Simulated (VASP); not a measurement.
# NaP2 (P-1) in VASP: notebook

The runs below take NaP2 through single point, with PBE+D3(BJ).

Program: VASP 6.6.1. These are calculated values, not measurements. Logs are shortened: lines on timing, memory, paths and dates and some standing lists are left out, and cuts for length are marked.

### Step 1. The cell of the first run

The typed cell holds 6 atoms: a = 3.277 Å, b = 5.633 Å, c = 6.968 Å, α = 98.04°, β = 93.32°, γ = 104.47°.

### Step 2. Single point, PBE+D3(BJ)

Contents of INCAR:

```
SYSTEM = NaP2
ALGO = Normal ; EDIFF = 1E-6
ENCUT = 520 ; GGA = PE
ISIF = 2 ; ISMEAR = 0
IVDW = 12 ; LASPH = .True.
LCHARG = .True. ; LELF = .True.
LREAL = .False. ; LVHAR = .True.
LWAVE = .False. ; NBANDS = 26
NELM = 80 ; PREC = Accurate
SIGMA = 0.02
```

Contents of KPOINTS:

```
k-points
0
Gamma
  8 6 4
  0 0 0
```

Contents of POSCAR:

```
NaP2
1.0
    3.2766357000      0.0000000000      0.0000000000
   -1.4078808000      5.4543836000      0.0000000000
   -0.4039986000     -1.1104283000      6.8674647000
Na P
2 4
Direct
    0.1221650000      0.7891170000      0.1735600000
    0.8778350000      0.2108830000      0.8264400000
    0.6102570000      0.6765970000      0.7841050000
    0.9057920000      0.3021780000      0.4254190000
    0.3897430000      0.3234030000      0.2158950000
    0.0942080000      0.6978220000      0.5745810000
```

Potentials or basis: VASP PAW PBE potentials, release 64 (Na_pv, P).

Started as:

```bash
> cat potpaw_PBE.64/Na_pv/POTCAR potpaw_PBE.64/P/POTCAR > POTCAR
> mpirun -np 1 vasp_std > vasp.out
```

OUTCAR:

```text
SYSTEM = NaP2
   EDIFF = 1E-6
   ENCUT = 520
   GGA = PE
   ISIF = 2
   ISMEAR = 0
   IVDW = 12
   LASPH = .True.
   LREAL = .False.
   NELM = 80
   PREC = Accurate
 IVDW          = 12

 ion  position               nearest neighbor table
   1  0.122  0.789  0.174-
   2  0.878  0.211  0.826-
   3  0.610  0.677  0.784-   6 2.21   6 2.21
   4  0.906  0.302  0.425-   5 2.21   5 2.21   6 2.24
   5  0.390  0.323  0.216-   4 2.21   4 2.21
   6  0.094  0.698  0.575-   3 2.21   3 2.21   4 2.24

  LATTYP: Found a triclinic cell.
 ALAT       =     5.7656348594
 B/A-ratio  =     2.0753103439
 C/A-ratio  =     0.5683044070
 COS(alpha) =     0.0047532980
 COS(beta)  =     0.3241195368
 COS(gamma) =     0.7762179082

  Lattice vectors:

 A1 = (   1.8687549000,   5.4543836000,   0.0000000000)
 A2 = (   0.0568755000,   9.7983389000,   6.8674647000)
 A3 = (   3.2766357000,   0.0000000000,   0.0000000000)

Analysis of symmetry for initial positions (statically):
=====================================================================
 Subroutine PRICEL returns:
 Original cell was already a primitive cell.

 Routine SETGRP: Setting up the symmetry group for a
 triclinic supercell.

 Subroutine GETGRP returns: Found  2 space group operations
 (whereof  2 operations were pure point group operations)
 out of a pool of  2 trial point group operations.

The static configuration has the point symmetry S_2 .

Analysis of symmetry for dynamics (positions and initial velocities):
=====================================================================
 Subroutine PRICEL returns:
 Original cell was already a primitive cell.

 Routine SETGRP: Setting up the symmetry group for a
 triclinic supercell.

 Subroutine GETGRP returns: Found  2 space group operations
 (whereof  2 operations were pure point group operations)
 out of a pool of  2 trial point group operations.

The dynamic configuration has the point symmetry S_2 .

 Subroutine INISYM returns: Found  2 space group operations
 (whereof  2 operations are pure point group operations),
 and found     1 'primitive' translations

----------------------------------------------------------------------------------------

                                     Primitive cell

  volume of cell :     122.7355

  direct lattice vectors                    reciprocal lattice vectors
     3.276635700  0.000000000  0.000000000     0.305191084  0.078775660  0.030691311
    -1.407880800  5.454383600  0.000000000     0.000000000  0.183338774  0.029644792
    -0.403998600 -1.110428300  6.867464700     0.000000000  0.000000000  0.145614145

  length of vectors
     3.276635700  5.633154427  6.968381253     0.316684636  0.185720003  0.145614145

  position of ions in fractional coordinates (direct lattice)
     0.122165000  0.789117000  0.173560000
     0.877835000  0.210883000  0.826440000
     0.610257000  0.676597000  0.784105000
     0.905792000  0.302178000  0.425419000
     0.389743000  0.323403000  0.215895000
     0.094208000  0.697822000  0.574581000

  ion indices of the primitive-cell ions
   primitive index   ion index
                 1           1
                 2           2
                 3           3
                 4           4
                 5           5
                 6           6

----------------------------------------------------------------------------------------

 KPOINTS: k-points

Automatic generation of k-mesh.
 Grid dimensions read from file:
 generate k-points for:    8    6    4

 Generating k-lattice:

  Cartesian coordinates                     Fractional coordinates (reciprocal lattice)
     0.038148885  0.009846957  0.003836414     0.125000000 -0.000000000  0.000000000
     0.000000000  0.030556462  0.004940799     0.000000000  0.166666667  0.000000000
     0.000000000  0.000000000  0.036403536     0.000000000  0.000000000  0.250000000

  Length of vectors
     0.039585579  0.030953334  0.036403536

  Shift w.r.t. Gamma in fractional coordinates (k-lattice)
     0.000000000  0.000000000  0.000000000

 Subroutine IBZKPT returns following result:
 ===========================================

 Found    100 irreducible k-points:

 Following reciprocal coordinates:
            Coordinates               Weight
  0.000000  0.000000  0.000000      1.000000
  0.125000  0.000000  0.000000      2.000000
  0.250000  0.000000  0.000000      2.000000
  0.375000  0.000000  0.000000      2.000000
  0.500000  0.000000  0.000000      1.000000
  0.000000  0.166667 -0.000000      2.000000
[... 16 lines left out ...]
  0.125000  0.500000  0.000000      2.000000
  0.250000  0.500000  0.000000      2.000000
 [... further k-points ...]
   k-points           NKPTS =    100   k-points in BZ     NKDIM =    100   number of bands    NBANDS=     26
   number of dos      NEDOS =    301   number of ions     NIONS =      6
   total plane-waves  NPLWV =  54432
   dimension x,y,z NGX =    24 NGY =   42 NGZ =   54
   dimension x,y,z NGXF=    48 NGYF=   84 NGZF=  108
   ions per type =               2   4
   NGX,Y,Z   is equivalent  to a cutoff of  12.18, 12.40, 12.88 a.u.
   NGXF,Y,Z  is equivalent  to a cutoff of  24.35, 24.79, 25.77 a.u.
 SYSTEM =  NaP2
   PREC   = accura    normal or accurate (medium, high low for compatibility)
   ISTART =      0    job   : 0-new  1-cont  2-samecut
   ICHARG =      2    charge: 1-file 2-atom 10-const
   ISPIN  =      1    spin polarized calculation?
   LNONCOLLINEAR =      F non collinear calculations
   LSORBIT =      F    spin-orbit coupling
   LASPH  =      T    aspherical Exc in radial PAW
   ENCUT  =  520.0 eV  38.22 Ry    6.18 a.u.   6.09 10.47 12.96*2*pi/ulx,y,z
   NELM   =     80;   NELMIN=  2; NELMDL= -5     # of ELM steps
   EDIFF  = 0.1E-05   stopping-criterion for ELM
   LREAL  =      F    real-space projection
   EDIFFG = 0.1E-04   stopping-criterion for IOM
   NSW    =      0    number of steps for IOM
   IBRION =     -1    ionic relax: 0-MD 1-quasi-New 2-CG
   NFREE  =      0    steps in history (QN), initial steepest desc. (CG)
   ISIF   =      2    stress and relaxation
   ISYM   =      2    0-nonsym 1-usesym 2-fastsym
   POTIM  = 0.5000    time-step for ionic-motion
   TEBEG  =    0.0;   TEEND  =   0.0 temperature during run
   PSTRESS=    0.0 pullay stress
   NELECT =      34.0000    total number of electrons
   NUPDOWN=      -1.0000    fix difference up-down
   EMIN   =  10.00;   EMAX   =-10.00  energy-range for DOS
   EFERMI =   0.00;   METHOD = LEGACY
   ISMEAR =     0;   SIGMA  =   0.02  broadening in eV -4-tet -1-fermi 0-gaus
   EFERMI_NEDOS =   21; number of points for ismear=-14 and -15
   IALGO  =     38    algorithm
   IMIX   =      4    mixing-type and parameters
     AMIX     =   0.40;   BMIX     =  1.00
     AMIX_MAG =   1.60;   BMIX_MAG =  1.00
  volume/ion in A,a.u.               =      20.46       138.04
  Fermi-wavevector in a.u.,A,eV,Ry     =   1.067196  2.016709 15.495788  1.138908
  Thomas-Fermi vector in A             =   2.202805
   LORBIT       =      0    0 simple, 1 ext, 2 COOP (PROOUT), +10 PAW based schemes
   GGA     = PE    functional components
   LHFCALC =     F    Hartree Fock is set to
   AEXX    =    0.0000 exact exchange contribution
   IVDW    =    12    specifies the selected vdW correction
   LEPSILON=     F    determine dielectric tensor
   LRPA    =     F    only Hartree local field effects (RPA)
 non-spin polarized calculation
 Gauss-broadening in eV      SIGMA  =   0.02
  energy-cutoff  :      520.00
  volume of cell :      122.74
 maximum number of plane-waves:      3330
   NGX = 13   NGY = 21   NGZ = 25

 number of electron      34.0000002 magnetization

 Free energy of the ion-electron system (eV)
  ---------------------------------------------------
  ext. energy  EPLUGINS =         0.00000000
  ---------------------------------------------------
  free energy    TOTEN  =       -25.96928644 eV

  energy without entropy =      -25.96928644  energy(sigma->0) =      -25.96928644

 E-fermi :   4.3475     XC(G=0):  -8.9640

 val. band max:        4.2379217978   @ k =   0.0000   0.5000   0.0000
 cond. band min:       5.1083004631   @ k =  -0.3750   0.1667   0.0000
 fundamental gap:      0.8703786653
 Fermi energy:         4.3474903065

 k-point     1 :       0.0000    0.0000    0.0000
  band No.  band energies     occupation
      1     -19.9204      2.00000
      2     -19.9128      2.00000
      3     -19.9085      2.00000
      4     -19.9060      2.00000
      5     -19.8947      2.00000
      6     -19.8836      2.00000
[... 18 lines left out ...]
     25      10.2874      0.00000
     26      11.3892      0.00000

 k-point     2 :       0.1250    0.0000    0.0000
  band No.  band energies     occupation
      1     -19.9221      2.00000
      2     -19.9204      2.00000
      3     -19.9155      2.00000
      4     -19.9071      2.00000
      5     -19.8934      2.00000
      6     -19.8827      2.00000
[... 18 lines left out ...]
     25      10.3171      0.00000
     26      10.5804      0.00000

 k-point     3 :       0.2500    0.0000    0.0000
  band No.  band energies     occupation
      1     -19.9446      2.00000
      2     -19.9427      2.00000
      3     -19.9146      2.00000
      4     -19.9052      2.00000
      5     -19.8898      2.00000
      6     -19.8806      2.00000
[... 572 lines left out ...]
 k-point    23 :       0.1250    0.5000    0.0000
  band No.  band energies     occupation
      1     -19.9217      2.00000
      2     -19.9211      2.00000
      3     -19.9154      2.00000
      4     -19.9096      2.00000
      5     -19.8903      2.00000
      6     -19.8852      2.00000
[... 18 lines left out ...]
     25       9.4498      0.00000
     26      10.7088      0.00000

 k-point    24 :       0.2500    0.5000    0.0000
  band No.  band energies     occupation
      1     -19.9444      2.00000
      2     -19.9429      2.00000
      3     -19.9148      2.00000
      4     -19.9071      2.00000
      5     -19.8869      2.00000
      6     -19.8829      2.00000
[... 18 lines left out ...]
     25       9.7738      0.00000
     26      10.4659      0.00000

 [... further k-points ...]

------------------------ aborting loop because EDIFF is reached ----------------------------------------

 Edisp (eV)   -1.86261

 E8    (eV) :    -0.7680

  FORCE on cell =-STRESS in cart. coord.  units (eV):
  Direction    XX          YY          ZZ          XY          YZ          ZX
  --------------------------------------------------------------------------------------
  -------------------------------------------------------------------------------------
  Total      -0.14633    -0.08555    -0.17108    -0.00187     0.05023    -0.00089
  in kB      -1.91012    -1.11678    -2.23325    -0.02445     0.65569    -0.01157
  external pressure =       -1.75 kB  Pullay stress =        0.00 kB

 VOLUME and BASIS-vectors are now :
 -----------------------------------------------------------------------------
  energy-cutoff  :      520.00
  volume of cell :      122.74
      direct lattice vectors                 reciprocal lattice vectors
     3.276635700  0.000000000  0.000000000     0.305191084  0.078775660  0.030691311
    -1.407880800  5.454383600  0.000000000     0.000000000  0.183338774  0.029644792
    -0.403998600 -1.110428300  6.867464700     0.000000000  0.000000000  0.145614145

 POSITION                                       TOTAL-FORCE (eV/Angst)
 -----------------------------------------------------------------------------------
     -0.78081      4.11142      1.19192         0.003391     -0.003627     -0.004322
      2.24557      0.23253      5.67555        -0.003391      0.003627      0.004322
      0.73024      2.81973      5.38481         0.002044      0.017797     -0.055823
      2.37065      1.17580      2.92155         0.000816      0.045331     -0.048924
      0.73451      1.52423      1.48265        -0.002044     -0.017797      0.055823
     -0.90589      3.16816      3.94591        -0.000816     -0.045331      0.048924
 -----------------------------------------------------------------------------------
    total drift:                               -0.000000      0.000000     -0.000000

  FREE ENERGIE OF THE ION-ELECTRON SYSTEM (eV)
  ---------------------------------------------------
  free  energy   TOTEN  =       -27.8318963536 eV

  energy  without entropy=      -27.8318963536  energy(sigma->0) =      -27.83189635
```

Run time: 2.4 min. Hardware: 1 thread of AMD EPYC 9R45 (Zen 5), shared host; peak memory 0.35 GiB.

Results:

```yaml
Free_energy: -27.8319 eV
Pressure: -0.2 GPa
Largest_force: 0.067 eV/Å
Band_gap_on_the_k_mesh: 0.87 eV (least direct gap 1.65 eV)
Dispersion_energy_per_atom: -0.310 eV
```

Forces in eV/Å, atoms in the order of the input:
```
Na   0.003 -0.004 -0.004
Na  -0.003  0.004  0.004
P    0.002  0.018 -0.056
P    0.001  0.045 -0.049
P   -0.002 -0.018  0.056
P   -0.001 -0.045  0.049
```

Stress tensor (GPa, compression positive):
```
-0.19  0.00  0.00
 0.00 -0.11  0.07
 0.00  0.07 -0.22
```

Levels at points of the mesh, in eV from the valence-band top:
| k point | band 15 | band 16 | band 17 | band 18 | band 19 | band 20 |
| --- | --- | --- | --- | --- | --- | --- |
| (0.00, 0.00, 0.00) | -1.95 | -1.14 | -0.97 | 1.67 | 1.72 | 2.40 |
| (0.50, 0.00, 0.00) | -2.23 | -1.58 | -1.28 | 1.14 | 1.51 | 2.62 |
| (0.00, 0.50, 0.00) | -1.43 | -0.93 | 0.00 | 1.65 | 2.13 | 2.42 |
| (0.50, 0.50, 0.00) | -2.05 | -1.70 | -1.28 | 1.36 | 1.61 | 2.55 |
| (0.00, 0.00, 0.50) | -1.88 | -1.56 | -0.54 | 1.27 | 1.91 | 2.88 |
| (0.50, 0.00, 0.50) | -2.25 | -1.30 | -0.95 | 1.28 | 2.21 | 2.50 |
| (0.00, 0.50, 0.50) | -1.92 | -1.84 | -0.26 | 1.76 | 1.96 | 2.59 |
| (0.50, 0.50, 0.50) | -1.96 | -1.33 | -1.11 | 1.09 | 2.19 | 2.36 |

A k mesh can miss the band edges.

[end of part 1 of 2]
